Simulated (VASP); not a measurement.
# Pd (Im-3m) in VASP: further runs

Runs on Pd. Level: r2SCAN. Tasks: single point.

Program: VASP 6.6.1. These are calculated values, not measurements. Logs are shortened: lines on timing, memory, paths and dates and some standing lists are left out, and cuts for length are marked.

### Step 1. The cell of the first run

Symmetry: Im-3m, No. 229, cubic system. The conventional cell has a = 3.105 Å, b = 3.105 Å, c = 3.105 Å, α = 90.00°, β = 90.00°, γ = 90.00°. Within 3.5 Å of Pd (site symmetry m-3m) lie 14 Pd at 2.69 to 3.11 Å.

This isn't the form of Pd at room conditions, which is fcc.

### Step 2. Single point, r2SCAN (14.97 Å³/atom)

File POSCAR:

```
Pd
1.0
   -1.5525680091      1.5525680091      1.5525680091
    1.5525680091     -1.5525680091      1.5525680091
    1.5525680091      1.5525680091     -1.5525680091
Pd
1
Direct
    0.0000000000      0.0000000000      0.0000000000
```

File INCAR.step1:

```
  PREC = Accurate
  ENCUT = 550
  ISMEAR = 0
  SIGMA = 0.05
  LREAL = False
  LASPH = True
  NELM = 120
  NBANDS = 11
  GGA = PE
  ALGO = Normal
  EDIFF = 1E-5
  LWAVE = True
  LCHARG = False
  GGA_COMPAT = False
```

File INCAR.step2:

```
  PREC = Accurate
  ENCUT = 550
  EDIFF = 1E-6
  ISMEAR = 0
  SIGMA = 0.05
  LREAL = False
  LASPH = True
  NELM = 120
  ALGO = Normal
  ISIF = 2
  LWAVE = False
  LCHARG = False
  METAGGA = R2SCAN
  LMIXTAU = True
  NBANDS = 11
  ISTART = 1
  GGA_COMPAT = False
```

File KPOINTS:

```
regular mesh
0
Gamma
  18 18 18
```

Potentials or basis: VASP PAW PBE potentials, release 64 (Pd).

Run with:

```
$ cat potpaw_PBE.64/Pd/POTCAR > POTCAR
$ cp INCAR.step1 INCAR
$ mpirun -np 1 vasp_std > vasp.out
$ cp INCAR.step2 INCAR
$ mpirun -np 1 vasp_std > vasp.out
```

OUTCAR:

```text
PREC = Accurate
   ENCUT = 550
   EDIFF = 1E-6
   ISMEAR = 0
   LREAL = False
   LASPH = True
   NELM = 120
   ISIF = 2
   METAGGA = R2SCAN
   ISTART = 1

 ion  position               nearest neighbor table
   1  0.000  0.000  0.000-

  LATTYP: Found a body centered cubic cell.
 ALAT       =     3.1051360182

  Lattice vectors:

 A1 = (  -1.5525680091,   1.5525680091,   1.5525680091)
 A2 = (   1.5525680091,  -1.5525680091,   1.5525680091)
 A3 = (   1.5525680091,   1.5525680091,  -1.5525680091)

Analysis of symmetry for initial positions (statically):
=====================================================================
 Subroutine PRICEL returns:
 Original cell was already a primitive cell.

 Routine SETGRP: Setting up the symmetry group for a
 body centered cubic supercell.

 Subroutine GETGRP returns: Found 48 space group operations
 (whereof 48 operations were pure point group operations)
 out of a pool of 48 trial point group operations.

The static configuration has the point symmetry O_h .

Analysis of symmetry for dynamics (positions and initial velocities):
=====================================================================
 Subroutine PRICEL returns:
 Original cell was already a primitive cell.

 Routine SETGRP: Setting up the symmetry group for a
 body centered cubic supercell.

 Subroutine GETGRP returns: Found 48 space group operations
 (whereof 48 operations were pure point group operations)
 out of a pool of 48 trial point group operations.

The dynamic configuration has the point symmetry O_h .

 Subroutine INISYM returns: Found 48 space group operations
 (whereof 48 operations are pure point group operations),
 and found     1 'primitive' translations

----------------------------------------------------------------------------------------

                                     Primitive cell

  volume of cell :      14.9697

  direct lattice vectors                    reciprocal lattice vectors
    -1.552568009  1.552568009  1.552568009     0.000000000  0.322047084  0.322047084
     1.552568009 -1.552568009  1.552568009     0.322047084  0.000000000  0.322047084
     1.552568009  1.552568009 -1.552568009     0.322047084  0.322047084  0.000000000

  length of vectors
     2.689126674  2.689126674  2.689126674     0.455443354  0.455443354  0.455443354

  position of ions in fractional coordinates (direct lattice)
     0.000000000  0.000000000  0.000000000

  ion indices of the primitive-cell ions
[... 75 lines left out ...]
   LREAL  =      F    real-space projection
   EDIFFG = 0.1E-04   stopping-criterion for IOM
   NSW    =      0    number of steps for IOM
   IBRION =     -1    ionic relax: 0-MD 1-quasi-New 2-CG
   NFREE  =      0    steps in history (QN), initial steepest desc. (CG)
   ISIF   =      2    stress and relaxation
   ISYM   =      2    0-nonsym 1-usesym 2-fastsym
   POTIM  = 0.5000    time-step for ionic-motion
   TEBEG  =    0.0;   TEEND  =   0.0 temperature during run
   PSTRESS=    0.0 pullay stress
   NELECT =      10.0000    total number of electrons
   NUPDOWN=      -1.0000    fix difference up-down
   EMIN   =  10.00;   EMAX   =-10.00  energy-range for DOS
   EFERMI =   0.00;   METHOD = LEGACY
   ISMEAR =     0;   SIGMA  =   0.05  broadening in eV -4-tet -1-fermi 0-gaus
   EFERMI_NEDOS =   21; number of points for ismear=-14 and -15
   IALGO  =     38    algorithm
   IMIX   =      4    mixing-type and parameters
     AMIX     =   0.40;   BMIX     =  1.00
     AMIX_MAG =   1.60;   BMIX_MAG =  1.00
  volume/ion in A,a.u.               =      14.97       101.02
  Fermi-wavevector in a.u.,A,eV,Ry     =   1.431103  2.704392 27.865488  2.048056
  Thomas-Fermi vector in A             =   2.550876
   LORBIT       =      0    0 simple, 1 ext, 2 COOP (PROOUT), +10 PAW based schemes
   METAGGA = R2SCAN    functional components
   LHFCALC =     F    Hartree Fock is set to
   AEXX    =    0.0000 exact exchange contribution
   IVDW    =     0    specifies the selected vdW correction
   LEPSILON=     F    determine dielectric tensor
   LRPA    =     F    only Hartree local field effects (RPA)
 non-spin polarized calculation
 Gauss-broadening in eV      SIGMA  =   0.05
  energy-cutoff  :      550.00
  volume of cell :       14.97
 maximum number of plane-waves:       466
 NGX is ok and might be reduce to    24

 number of electron      10.0000000 magnetization

 Free energy of the ion-electron system (eV)
  ---------------------------------------------------
  ext. energy  EPLUGINS =         0.00000000
  ---------------------------------------------------
  free energy    TOTEN  =       -22.90777039 eV

  energy without entropy =      -22.90596170  energy(sigma->0) =      -22.90686605

 E-fermi :   9.3853     XC(G=0): -14.0085

 val. band max:        9.3848623586   @ k =   0.5000   0.5000   0.4444
 cond. band min:       9.3878444655   @ k =  -0.3889   0.3889   0.1111
 fundamental gap:      0.0029821070
 Fermi energy:         9.3853210000

 k-point     1 :       0.0000    0.0000    0.0000
  band No.  band energies     occupation
      1       2.3114      2.00000
      2       6.3835      2.00000
      3       6.3835      2.00000
      4       6.3835      2.00000
      5       8.3440      2.00000
      6       8.3440      2.00000
      7      29.6973      0.00000
      8      29.6973      0.00000
      9      29.6973      0.00000
     10      32.0013      0.00000
     11      38.3413      0.00000
[... 309 lines left out ...]
 k-point    24 :       0.3889    0.1111    0.0000
  band No.  band energies     occupation
      1       4.3324      2.00000
      2       5.2924      2.00000
      3       7.9459      2.00000
      4       8.2613      2.00000
      5       9.1239      2.00000
      6      12.0504      0.00000
      7      18.3953      0.00000
      8      24.7869      0.00000
      9      27.2821      0.00000
     10      32.0065      0.00000
     11      34.3348      0.00000

 [... further k-points ...]
[... 5 lines left out ...]
  --------------------------------------------------------------------------------------
  -------------------------------------------------------------------------------------
  Total        0.1155490      0.1155490      0.1155490      0.0000000      0.0000000      0.0000000
  in kB       12.3670190     12.3670190     12.3670190      0.0000000      0.0000000      0.0000000
  external PRESSURE =      12.3670190 kB  Pullay stress =       0.0000000 kB

 VOLUME and BASIS-vectors are now :
 -----------------------------------------------------------------------------
  energy-cutoff  :      550.00
  volume of cell :       14.97
      direct lattice vectors                 reciprocal lattice vectors
    -1.552568009  1.552568009  1.552568009     0.000000000  0.322047084  0.322047084
     1.552568009 -1.552568009  1.552568009     0.322047084  0.000000000  0.322047084
     1.552568009  1.552568009 -1.552568009     0.322047084  0.322047084  0.000000000

 POSITION                                       TOTAL-FORCE (eV/Angst)
 -----------------------------------------------------------------------------------
      0.00000      0.00000      0.00000        -0.000000      0.000000     -0.000000
 -----------------------------------------------------------------------------------
    total drift:                                0.000000      0.000000      0.000000

  FREE ENERGIE OF THE ION-ELECTRON SYSTEM (eV)
  ---------------------------------------------------
  free  energy   TOTEN  =       -22.9077703911 eV

  energy  without entropy=      -22.9059617038  energy(sigma->0) =      -22.90686605
```

OUTCAR.step1:

```text
PREC = Accurate
   ENCUT = 550
   ISMEAR = 0
   LREAL = False
   LASPH = True
   NELM = 120
[... 551 lines left out ...]

 POSITION                                       TOTAL-FORCE (eV/Angst)
 -----------------------------------------------------------------------------------
      0.00000      0.00000      0.00000         0.000000     -0.000000      0.000000
 -----------------------------------------------------------------------------------
    total drift:                               -0.000000      0.000000      0.000000

  FREE ENERGIE OF THE ION-ELECTRON SYSTEM (eV)
  ---------------------------------------------------
  free  energy   TOTEN  =        -5.1692020882 eV

  energy  without entropy=       -5.1673623011  energy(sigma->0) =       -5.16828219
```

OSZICAR.step1:

```text
N       E                     dE             d eps       ncg     rms          rms(c)
DAV:   1     0.444340653393E+02    0.44434E+02   -0.54180E+03  4322   0.896E+02
DAV:   2    -0.482836132248E+01   -0.49262E+02   -0.47575E+02  4790   0.188E+02
DAV:   3    -0.542476541571E+01   -0.59640E+00   -0.59523E+00  5173   0.221E+01
DAV:   4    -0.542732656884E+01   -0.25612E-02   -0.25608E-02  5180   0.153E+00
DAV:   5    -0.542735432752E+01   -0.27759E-04   -0.27758E-04  5513   0.143E-01    0.733E+00
DAV:   6    -0.518259324340E+01    0.24476E+00   -0.10142E+00  5268   0.811E+00    0.361E+00
DAV:   7    -0.517267423694E+01    0.99190E-02   -0.11707E-02  5539   0.819E-01    0.190E+00
DAV:   8    -0.516920344656E+01    0.34708E-02   -0.10591E-03  5372   0.243E-01    0.658E-02
DAV:   9    -0.516920208819E+01    0.13584E-05   -0.10895E-05  5510   0.298E-02
   1 F= -.51692021E+01 E0= -.51682822E+01  d E =-.183979E-02
```

It took 2 min on 1 thread of Intel Xeon 8481C, shared host; peak memory 0.17 GiB.

What came out:

| Quantity | Value |
| --- | --- |
| Free energy | -22.9078 eV |
| Pressure | 1.2 GPa |
| Band gap on the k mesh | zero (bands 5 and 6 overlap by 1.73 eV) |

Caveat: the PAW data sets were made with another functional, which shifts forces and pressure a little.

### Step 3. Single point, r2SCAN (15.03 Å³/atom)

This run uses another cell than the first one, of 15.03 Å³/atom.

File POSCAR:

```
Pd
1.0
   -1.5544832788      1.5544832788      1.5544832788
    1.5544832788     -1.5544832788      1.5544832788
    1.5544832788      1.5544832788     -1.5544832788
Pd
1
Direct
    0.0000000000      0.0000000000      0.0000000000
```

File INCAR.step1:

```
SYSTEM = Pd
PREC = Accurate ; ENCUT = 550
ISMEAR = 0 ; SIGMA = 0.05
LREAL = .False. ; LASPH = .True.
NELM = 120 ; NBANDS = 11
GGA = PE ; ALGO = Normal
EDIFF = 1E-5 ; LWAVE = .True.
LCHARG = .False. ; GGA_COMPAT = .False.
```

File INCAR.step2:

```
SYSTEM = Pd
PREC = Accurate ; ENCUT = 550
EDIFF = 1E-6 ; ISMEAR = 0
SIGMA = 0.05 ; LREAL = .False.
LASPH = .True. ; NELM = 120
ALGO = Normal ; ISIF = 2
LWAVE = .False. ; LCHARG = .False.
METAGGA = R2SCAN ; LMIXTAU = .True.
NBANDS = 11 ; ISTART = 1
GGA_COMPAT = .False.
```

File KPOINTS:

```
regular mesh
0
Gamma
  18 18 18
  0 0 0
```

Potentials or basis: VASP PAW PBE potentials, release 64 (Pd).

Run with:

```
$ cat potpaw_PBE.64/Pd/POTCAR > POTCAR
$ cp INCAR.step1 INCAR
$ mpirun -np 1 vasp_std > vasp.out
$ cp INCAR.step2 INCAR
$ mpirun -np 1 vasp_std > vasp.out
```

OUTCAR:

```text
SYSTEM = Pd
   PREC = Accurate
   ENCUT = 550
   EDIFF = 1E-6
   ISMEAR = 0
   LREAL = .False.
   LASPH = .True.
   NELM = 120
   ISIF = 2
   METAGGA = R2SCAN
   ISTART = 1

 ion  position               nearest neighbor table
   1  0.000  0.000  0.000-

  LATTYP: Found a body centered cubic cell.
 ALAT       =     3.1089665576

  Lattice vectors:

 A1 = (  -1.5544832788,   1.5544832788,   1.5544832788)
 A2 = (   1.5544832788,  -1.5544832788,   1.5544832788)
 A3 = (   1.5544832788,   1.5544832788,  -1.5544832788)

Analysis of symmetry for initial positions (statically):
=====================================================================
 Subroutine PRICEL returns:
 Original cell was already a primitive cell.

 Routine SETGRP: Setting up the symmetry group for a
 body centered cubic supercell.

 Subroutine GETGRP returns: Found 48 space group operations
 (whereof 48 operations were pure point group operations)
 out of a pool of 48 trial point group operations.

The static configuration has the point symmetry O_h .

Analysis of symmetry for dynamics (positions and initial velocities):
[... 160 lines left out ...]
 val. band max:        9.3237393142   @ k =   0.5000   0.5000   0.4444
 cond. band min:       9.3266304597   @ k =  -0.3889   0.3889   0.1111
 fundamental gap:      0.0028911456
 Fermi energy:         9.3242830916

 k-point     1 :       0.0000    0.0000    0.0000
  band No.  band energies     occupation
      1       2.2802      2.00000
      2       6.3400      2.00000
      3       6.3400      2.00000
      4       6.3400      2.00000
      5       8.2893      2.00000
      6       8.2893      2.00000
      7      29.6270      0.00000
      8      29.6270      0.00000
      9      29.6270      0.00000
     10      31.9535      0.00000
     11      38.2287      0.00000
[... 309 lines left out ...]
 k-point    24 :       0.3889    0.1111    0.0000
  band No.  band energies     occupation
      1       4.3002      2.00000
      2       5.2556      2.00000
      3       7.8946      2.00000
      4       8.2069      2.00000
      5       9.0650      2.00000
      6      11.9854      0.00000
      7      18.3033      0.00000
      8      24.7049      0.00000
      9      27.1857      0.00000
     10      31.9580      0.00000
     11      34.2239      0.00000

 [... further k-points ...]
[... 5 lines left out ...]
  --------------------------------------------------------------------------------------
  -------------------------------------------------------------------------------------
  Total        0.0511994      0.0511994      0.0511994      0.0000000      0.0000000      0.0000000
  in kB        5.4595592      5.4595592      5.4595592      0.0000000      0.0000000      0.0000000
  external PRESSURE =       5.4595592 kB  Pullay stress =       0.0000000 kB

 VOLUME and BASIS-vectors are now :
 -----------------------------------------------------------------------------
  energy-cutoff  :      550.00
  volume of cell :       15.03
      direct lattice vectors                 reciprocal lattice vectors
    -1.554483279  1.554483279  1.554483279     0.000000000  0.321650292  0.321650292
     1.554483279 -1.554483279  1.554483279     0.321650292  0.000000000  0.321650292
     1.554483279  1.554483279 -1.554483279     0.321650292  0.321650292  0.000000000

 POSITION                                       TOTAL-FORCE (eV/Angst)
 -----------------------------------------------------------------------------------
      0.00000      0.00000      0.00000         0.000000     -0.000000      0.000000
 -----------------------------------------------------------------------------------
    total drift:                                0.000000      0.000000     -0.000000

  FREE ENERGIE OF THE ION-ELECTRON SYSTEM (eV)
  ---------------------------------------------------
  free  energy   TOTEN  =       -22.9081187210 eV

  energy  without entropy=      -22.9062918478  energy(sigma->0) =      -22.90720528
```

OUTCAR.step1:

```text
SYSTEM = Pd
   PREC = Accurate
   ENCUT = 550
   ISMEAR = 0
   LREAL = .False.
   LASPH = .True.
   NELM = 120
[... 553 lines left out ...]
 -----------------------------------------------------------------------------------
      0.00000      0.00000      0.00000         0.000000      0.000000      0.000000
 -----------------------------------------------------------------------------------
    total drift:                               -0.000000      0.000000      0.000000

  FREE ENERGIE OF THE ION-ELECTRON SYSTEM (eV)
  ---------------------------------------------------
  free  energy   TOTEN  =        -5.1708906965 eV

  energy  without entropy=       -5.1690414205  energy(sigma->0) =       -5.16996606
```

Wall time 2 min (1 thread of Intel Xeon 8481C, shared host); peak memory 0.17 GiB.

What came out:

* Free energy: -22.9081 eV
* Pressure: 0.5 GPa
* Band gap on the k mesh: zero (bands 5 and 6 overlap by 1.72 eV)

Caveat: the PAW data sets were made with another functional, which shifts forces and pressure a little.
